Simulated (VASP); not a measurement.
# BP in VASP: single point with HSE06

Aim: the single point of BP with HSE06.

Everything below comes from runs of VASP 6.6.1. Logs are shortened: lines on timing, memory, paths and dates and some standing lists are left out, and cuts for length are marked.

### Step 1. The cell of the first run

The cell holds a slab with vacuum, 2 atoms: a = 3.148 Å, b = 3.148 Å, c = 18.200 Å, α = 90.00°, β = 90.00°, γ = 120.00°.

### Step 2. Single point, HSE06

The input, POSCAR:

```
BP
1.0
    3.1484576594      0.0000000000      0.0000000000
   -1.5742288297      2.7266443158      0.0000000000
    0.0000000000      0.0000000000     18.2000000000
B P
1 1
Direct
    0.0000000000      0.0000000000      0.6050230335
    0.6666666667      0.3333333333      0.6046274542
```

The input, INCAR.step1:

```
SYSTEM = BP
ALGO = Normal
DIPOL = 0.5 0.5 0.605
EDIFF = 1E-5
ENCUT = 420
GGA = PE
GGA_COMPAT = .False.
IDIPOL = 3
ISIF = 2
ISMEAR = 0
LASPH = .True.
LCHARG = .False.
LDIPOL = .True.
LREAL = .False.
LWAVE = .True.
NBANDS = 11
NELM = 120
NELMDL = -8
PREC = Accurate
SIGMA = 0.04
```

The input, INCAR.step2:

```
SYSTEM = BP
ALGO = Normal
DIPOL = 0.5 0.5 0.605
EDIFF = 1E-6
ENCUT = 420
GGA = PE
GGA_COMPAT = .False.
HFSCREEN = 0.2079
IDIPOL = 3
ISIF = 2
ISMEAR = 0
ISTART = 1
LASPH = .True.
LCHARG = .False.
LDIPOL = .True.
LHFCALC = .True.
LREAL = .False.
LWAVE = .False.
NBANDS = 11
NELM = 120
PREC = Accurate
PRECFOCK = Normal
SIGMA = 0.04
```

The input, KPOINTS:

```
k-points
0
Gamma
  6 6 1
  0 0 0
```

Potentials or basis: VASP PAW PBE potentials, release 64 (B, P).

Run with:

```
cat potpaw_PBE.64/B/POTCAR potpaw_PBE.64/P/POTCAR > POTCAR
cp INCAR.step1 INCAR
mpirun -np 1 vasp_std > vasp.out
cp INCAR.step2 INCAR
mpirun -np 1 vasp_std > vasp.out
```

OUTCAR:

```text
SYSTEM = BP
   EDIFF = 1E-6
   ENCUT = 420
   GGA = PE
   HFSCREEN = 0.2079
   ISIF = 2
   ISMEAR = 0
   ISTART = 1
   LASPH = .True.
   LHFCALC = .True.
   LREAL = .False.
   NELM = 120
   PREC = Accurate
   PRECFOCK = Normal

 ion  position               nearest neighbor table
   1  0.000  0.000  0.605-   2 1.82   2 1.82   2 1.82
   2  0.667  0.333  0.605-   1 1.82   1 1.82   1 1.82

  LATTYP: Found a hexagonal cell.
 ALAT       =     3.1484576594
 C/A-ratio  =     5.7806081481

  Lattice vectors:

 A1 = (   3.1484576594,   0.0000000000,   0.0000000000)
 A2 = (  -1.5742288297,   2.7266443158,   0.0000000000)
 A3 = (   0.0000000000,   0.0000000000,  18.2000000000)

Analysis of symmetry for initial positions (statically):
=====================================================================
 Subroutine PRICEL returns:
 Original cell was already a primitive cell.

 Routine SETGRP: Setting up the symmetry group for a
 hexagonal supercell.

 Subroutine GETGRP returns: Found  6 space group operations
 (whereof  6 operations were pure point group operations)
 out of a pool of 24 trial point group operations.

The static configuration has the point symmetry C_3v.

Analysis of symmetry for dynamics (positions and initial velocities):
=====================================================================
 Subroutine PRICEL returns:
 Original cell was already a primitive cell.

 Routine SETGRP: Setting up the symmetry group for a
 hexagonal supercell.

 Subroutine GETGRP returns: Found  6 space group operations
 (whereof  6 operations were pure point group operations)
 out of a pool of 24 trial point group operations.

The dynamic configuration has the point symmetry C_3v.

 Subroutine INISYM returns: Found  6 space group operations
 (whereof  6 operations are pure point group operations),
 and found     1 'primitive' translations

----------------------------------------------------------------------------------------

                                     Primitive cell

  volume of cell :     156.2420

  direct lattice vectors                    reciprocal lattice vectors
     3.148457659  0.000000000  0.000000000     0.317615832  0.183375586  0.000000000
    -1.574228830  2.726644316  0.000000000     0.000000000  0.366751173  0.000000000
     0.000000000  0.000000000 18.200000000     0.000000000  0.000000000  0.054945055

  length of vectors
     3.148457659  3.148457659 18.200000000     0.366751173  0.366751173  0.054945055

  position of ions in fractional coordinates (direct lattice)
     0.000000000  0.000000000  0.605023033
[... 84 lines left out ...]
   LORBIT       =      0    0 simple, 1 ext, 2 COOP (PROOUT), +10 PAW based schemes
   GGA     = PE    functional components
   LHFCALC =     T    Hartree Fock is set to
   PRECFOCK=normal    Normal, Fast or Accurate (Low or Medium for compatibility)
   ENCUT4O =  -1.0   cutoff for four orbital integrals eV
   NKREDX  =     1    reduce k-point grid by
   NKREDY  =     1    reduce k-point grid by
   NKREDZ  =     1    reduce k-point grid by
   AEXX    =    0.2500 exact exchange contribution
   HFSCREEN=    0.2079 screening length (either q_TF or 0.3 A-1)
   HFSCREENC=   0.2079 screening length for correlation (either q_TF or 0.3 A-1)
   ENCUTFOCK=  -1.0 apply spherical cutoff to Coloumb kernel
   IVDW    =     0    specifies the selected vdW correction
   LEPSILON=     F    determine dielectric tensor
   LRPA    =     F    only Hartree local field effects (RPA)
 non-spin polarized calculation
 Gauss-broadening in eV      SIGMA  =   0.04
  energy-cutoff  :      420.00
  volume of cell :      156.24
 maximum number of plane-waves:      3076
 NGX is ok and might be reduce to    24
  NGX = 16; NGY = 16; NGZ = 96

 number of electron       8.0000001 magnetization

 dipolmoment           0.000000      0.000000      0.000144 electrons x Angstroem

 Free energy of the ion-electron system (eV)
  ---------------------------------------------------
  ext. energy  EPLUGINS =         0.00000000
  ---------------------------------------------------
  free energy    TOTEN  =       -13.91538723 eV

  energy without entropy =      -13.91538723  energy(sigma->0) =      -13.91538723

 E-fermi :  -3.2347     XC(G=0):  -1.9705

 val. band max:       -3.4982144556   @ k =   0.3333   0.3333   0.0000
 cond. band min:      -2.2244863309   @ k =   0.3333   0.3333   0.0000
 fundamental gap:      1.2737281247
 Fermi energy:        -3.2346708471

 k-point     1 :       0.0000    0.0000    0.0000
  band No.  band energies     occupation
      1     -19.2262      2.00000
      2      -8.5534      2.00000
      3      -5.5634      2.00000
      4      -5.5634      2.00000
      5       0.6270      0.00000
      6       1.7750      0.00000
      7       2.0825      0.00000
      8       2.1903      0.00000
      9       2.1903      0.00000
     10       3.4169      0.00000
     11       3.5455      0.00000
[... 71 lines left out ...]
 k-point     7 :       0.3333    0.3333    0.0000
  band No.  band energies     occupation
      1     -15.1227      2.00000
      2     -12.7122      2.00000
      3     -10.8835      2.00000
      4      -3.4982      2.00000
      5      -2.2245      0.00000
      6       3.5053      0.00000
      7       5.0115      0.00000
      8       6.0002      0.00000
      9       7.2642      0.00000
     10       8.2183      0.00000
     11       8.4777      0.00000

------------------------ aborting loop because EDIFF is reached ----------------------------------------

 vacuum level on the upper side and lower side of the slab       (xc-potential included)         0.001        -0.002

  FORCE on cell =-STRESS in cart. coord.  units (eV):
  Direction    XX          YY          ZZ          XY          YZ          ZX
  --------------------------------------------------------------------------------------
  -------------------------------------------------------------------------------------
  Total        1.7486381      1.7486381     -0.0114118      0.0000000     -0.0000000      0.0000000
  in kB       17.9313416     17.9313416     -0.1170221      0.0000000     -0.0000000      0.0000000
  external PRESSURE =      11.9152204 kB  Pullay stress =       0.0000000 kB

 VOLUME and BASIS-vectors are now :
 -----------------------------------------------------------------------------
  energy-cutoff  :      420.00
  volume of cell :      156.24
      direct lattice vectors                 reciprocal lattice vectors
     3.148457659  0.000000000  0.000000000     0.317615832  0.183375586  0.000000000
    -1.574228830  2.726644316  0.000000000     0.000000000  0.366751173  0.000000000
     0.000000000  0.000000000 18.200000000     0.000000000  0.000000000  0.054945055

 POSITION                                       TOTAL-FORCE (eV/Angst)
 -----------------------------------------------------------------------------------
      0.00000      0.00000     11.01142        -0.000000      0.000000     -0.017679
      1.57423      0.90888     11.00422         0.000000     -0.000000      0.017679
 -----------------------------------------------------------------------------------
    total drift:                                0.000000     -0.000000      0.000134

  FREE ENERGIE OF THE ION-ELECTRON SYSTEM (eV)
  ---------------------------------------------------
  free  energy   TOTEN  =       -13.9153872329 eV

  energy  without entropy=      -13.9153872329  energy(sigma->0) =      -13.91538723

 vacuum level on the upper side and lower side of the slab         1.815         1.812
```

Run time: 2.7 min. Hardware: 1 thread of Intel Xeon 8481C, shared host; peak memory 0.35 GiB.

Results:

```
Free energy            : -13.9154 eV
Largest force          : 0.018 eV/Å
Band gap on the k mesh : 1.27 eV
```

Forces on the atoms (eV/Å):
```
B    0.000  0.000 -0.018
P    0.000  0.000  0.018
```

Caveat: the PAW data sets were made with another functional, which shifts forces and pressure a little.
